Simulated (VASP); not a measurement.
Here is a VASP 6.6.1 calculation.

Contents of INCAR:

```
SYSTEM = FePtRh
ALGO     = Normal         ! electronic algorithm
EDIFF    = 1E-7           ! SCF threshold, eV
ENCUT    = 520            ! plane-wave cutoff, eV
ISIF     = 2              ! what is computed and relaxed
ISMEAR   = 0              ! smearing method
LASPH    = .TRUE.         ! aspherical terms in the spheres
LCHARG   = .FALSE.        ! write CHGCAR
LREAL    = .FALSE.        ! projectors in reciprocal space
LWAVE    = .FALSE.        ! write WAVECAR
NBANDS   = 42             ! bands
NELM     = 80             ! most SCF steps
PREC     = Accurate       ! precision mode
SIGMA    = 0.0112         ! smearing width, eV
```

The input KPOINTS:

```
Automatic mesh
0
Gamma
  5 5 3
  0.5 0.5 0.5
```

Contents of POSCAR:

```
FePtRh
1.0
    3.6630762155      0.0000000000      0.0000000000
    0.0000000000      3.6630762155      0.0000000000
    0.0000000000      0.0000000000      5.9989231359
Pt Rh Fe
2 2 2
Direct
    0.0000000000      0.0000000000      0.0000000000
    0.5000000000      0.5000000000      0.0000000000
    0.0000000000      0.5000000000      0.6647419161
    0.5000000000      0.0000000000      0.3352580839
    0.0000000000      0.5000000000      0.2956032912
    0.5000000000      0.0000000000      0.7043967088
```

Potentials or basis: VASP PAW LDA potentials, release 64 (Pt, Rh_pv, Fe).

Launch:

```console
$ cat potpaw_LDA.64/Pt/POTCAR potpaw_LDA.64/Rh_pv/POTCAR potpaw_LDA.64/Fe/POTCAR > POTCAR
$ mpirun -np 1 vasp_std > vasp.out
```

(1) Estimate the largest force.

(2) Predict the band gap on the k mesh.

Results:

(1) 0.050 eV/Å.

(2) zero (bands 33 and 34 overlap by 0.49 eV).

Caveat: spin-orbit coupling is left out, which moves the levels of the heavy elements; the run has no spin polarisation.

The LDA single point behind this (6 atoms in its input) needed 92 s of wall time on one MPI rank of Intel Xeon 8259CL. The host was shared, so the time is rough.
